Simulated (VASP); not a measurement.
Write the native input for VASP 6.6.1 that does the following.

```
Task                   : single point
Functional             : PBE
Dispersion             : D3(BJ)
Potentials or basis    : VASP PAW PBE potentials, release 64 (O, H, C)
Cutoff                 : 520 eV
k mesh                 : 1 × 1 × 1
Occupations            : fermi-dirac, width 0.02 eV
Spin                   : no spin polarisation
Dipole correction      : no
Further INCAR settings : ALGO = Normal; EDIFF = 1e-06; NBANDS = 60
```

The structure of H20CO9 lies in POSCAR:

```
H20CO9
1.0
    6.7459970000      0.0000000000      0.0000000000
    0.0000000000      6.7459970000      0.0000000000
    0.0000000000      0.0000000000      6.7459970000
O H C
9 20 1
Direct
    0.2906316146      0.9739108986      0.8024907215
    0.8080347501      0.3450490713      0.4867182716
    0.0148087822      0.4999409279      0.9654910905
    0.5274980110      0.6197453097      0.2193745417
    0.1880077919      0.7208126538      0.4100654062
    0.7008749040      0.7605547408      0.8155947890
    0.8013344803      0.1593241147      0.0493477836
    0.9594875302     -0.0237029456      0.5942635314
    0.3942930897      0.2661874887      0.0604803115
    0.3529945240      1.1022388536      0.8513196789
    0.3895198886      0.8591761900      0.8301960407
    0.7896386553      0.4890604013      0.5001336348
    0.7896238317      0.3065669908      0.3484881479
    0.1381115349      0.4951973741      0.8906467050
   -0.0394159677      0.3685000156      0.9481919426
    0.4241626553      0.6993184254      0.3102580686
    0.6012454497      0.7041953917      0.1309665569
    0.1104062157      0.8327308773      0.4631635620
    0.0864809160      0.6765790142      0.3140825589
    0.7776018875      0.8502523793      0.7197750014
    0.7963537487      0.6679664992      0.8544029889
    0.6835312853      0.2057516480     -0.0253335422
    0.8247706010      0.0257930740      0.0017047147
    0.9000596947      0.1106730406      0.5697304639
    1.0568786200     -0.0027127199      0.7046993943
    0.3931220248      0.0072487432      0.2017492744
    0.4394013220      0.4032910184      0.0974503843
    0.3937594399      0.2000890306      0.3633265772
    0.1697302860      0.1674770979      0.2358732149
    0.3319153566      0.1605100032      0.2264602252
```

The input as run:

INCAR

```
SYSTEM = H20CO9
PREC = Accurate
ENCUT = 520
EDIFF = 1E-6
ISMEAR = -1
SIGMA = 0.02
LREAL = .FALSE.
LASPH = .TRUE.
NELM = 120
ALGO = Normal
ISIF = 2
LWAVE = .FALSE.
LCHARG = .FALSE.
GGA = PE
IVDW = 12
NBANDS = 60
GGA_COMPAT = .FALSE.
```

KPOINTS

```
Automatic mesh
0
G
  1 1 1
  0 0 0
```

Potentials or basis: VASP PAW PBE potentials, release 64 (O, H, C).

Run with:

```bash
$ cat potpaw_PBE.64/O/POTCAR potpaw_PBE.64/H/POTCAR potpaw_PBE.64/C/POTCAR > POTCAR
$ mpirun -np 1 vasp_gam > vasp.out
```

Results of the run:

| Item | Value |
| --- | --- |
| Pressure | -0.9 GPa |
| Largest force | 2.967 eV/Å |
| Dispersion energy per atom | -0.034 eV |

Caveat: the k points lie up to 0.93 Å⁻¹ apart, too coarse for converged energies, forces and pressures; the atoms stand as in a frame of molecular dynamics.

It took 43 s on 1 thread of Intel(R) Xeon(R) Platinum 8259CL CPU @ 2.50GHz (Skylake/Cascade Lake), on a shared host, peak memory 0.32 GiB.
